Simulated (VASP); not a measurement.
TiAl2: single point with r2SCAN

The system is TiAl2.

```
Ti Al
1.0
     1.97955   -6.04720    0.00000
     1.97955    6.04720    0.00000
     0.00000    0.00000    4.03150
Ti Al
2 4
Direct
  0.64900 0.35100 0.00000
  0.35100 0.64900 0.00000
  0.00000 0.00000 0.00000
  0.82400 0.17600 0.50000
  0.17600 0.82400 0.50000
  0.50000 0.50000 0.50000
```

```
Program                : VASP 6.6.1
Task                   : single point
Functional             : r2SCAN
Potentials or basis    : VASP PAW PBE potentials, release 64 (Ti_sv, Al)
Cutoff                 : 520 eV
k mesh                 : 8 × 8 × 8, shifted
Occupations            : gaussian, width 0.1 eV
Spin                   : no spin polarisation
Dipole correction      : no
Further INCAR settings : ALGO = Normal; EDIFF = 1e-07; NBANDS = 27
```

```json
{
  "Pressure": "-1.8 GPa",
  "Largest force": "0.987 eV/Å",
  "Band gap on the k mesh": "zero (bands 18 and 19 overlap by 1.03 eV)"
}
```

Forces on the atoms (eV/Å):
```
Ti   0.000 -0.987  0.000
Ti   0.000  0.987  0.000
Al   0.000  0.000  0.000
Al   0.000 -0.239  0.000
Al   0.000  0.239  0.000
Al   0.000  0.000  0.000
```

Stress tensor (GPa, compression positive):
```
-2.10  0.00  0.00
 0.00 -0.27  0.00
 0.00  0.00 -3.13
```

Levels at points of the mesh, in eV from the Fermi level:
| k point | band 15 | band 16 | band 17 | band 18 | band 19 | band 20 | band 21 | band 22 |
| --- | --- | --- | --- | --- | --- | --- | --- | --- |
| (0.06, 0.06, 0.06) | -1.49 | -0.89 | -0.59 | -0.02 | 0.12 | 0.94 | 1.12 | 1.13 |

Wall time 7.6 min on 1 thread of Intel(R) Xeon(R) 6975P-C (Granite Rapids), on a shared host, peak memory 0.38 GiB.

Caveat: the PAW data sets were made with another functional, which shifts forces and pressure a little.
